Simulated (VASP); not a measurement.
A run of VASP 6.6.1:

Contents of INCAR:

```
SYSTEM = Sn3S5
PREC     = Accurate       ! precision mode
ENCUT    = 500            ! plane-wave cutoff, eV
EDIFF    = 1E-6           ! SCF threshold, eV
ISMEAR   = 0              ! smearing method
SIGMA    = 0.2            ! smearing width, eV
LREAL    = .False.        ! projectors in reciprocal space
LASPH    = .True.         ! aspherical terms in the spheres
NELM     = 120            ! most SCF steps
ALGO     = Normal         ! electronic algorithm
ISIF     = 2              ! what is computed and relaxed
LWAVE    = .False.        ! write WAVECAR
LCHARG   = .True.         ! write CHGCAR
GGA      = PE             ! functional
LELF     = .True.         ! ELF
LVHAR    = .True.       
NBANDS   = 46             ! bands
GGA_COMPAT= .False.
```

Contents of KPOINTS:

```
Automatic mesh
0
Gamma
  3 3 3
  0 0 0
```

POSCAR

```
Sn3S5
1.0
    3.0980694229     -5.6244604307      0.0000000000
    3.0980694229      5.6244604307      0.0000000000
    0.0000000000      0.0000000000      5.6893871323
Sn S
3 5
Direct
    0.7351451704      0.7351451704      0.0000000000
    0.2648548296      0.2648548296      0.0000000000
    0.0000000000      0.0000000000      0.5000000000
    0.0000000000      0.5000000000      0.1763869430
    0.5000000000      0.0000000000      0.8236130570
    0.0000000000      0.5000000000      0.8236130570
    0.5000000000      0.0000000000      0.1763869430
    0.5000000000      0.5000000000      0.5000000000
```

Potentials or basis: VASP PAW PBE potentials, release 64 (Sn_d, S).

The run is started by

```sh
$ cat potpaw_PBE.64/Sn_d/POTCAR potpaw_PBE.64/S/POTCAR > POTCAR
$ mpirun -np 1 vasp_std > vasp.out
```

Hardware: 1 thread of Intel Xeon 8481C (shared host).

Problem. How long does it take, and how much memory?

Solution. It took 84 s on 1 thread of Intel Xeon 8481C, on a shared host, peak memory 0.31 GiB. Counts: scf iterations 15, k points 8.
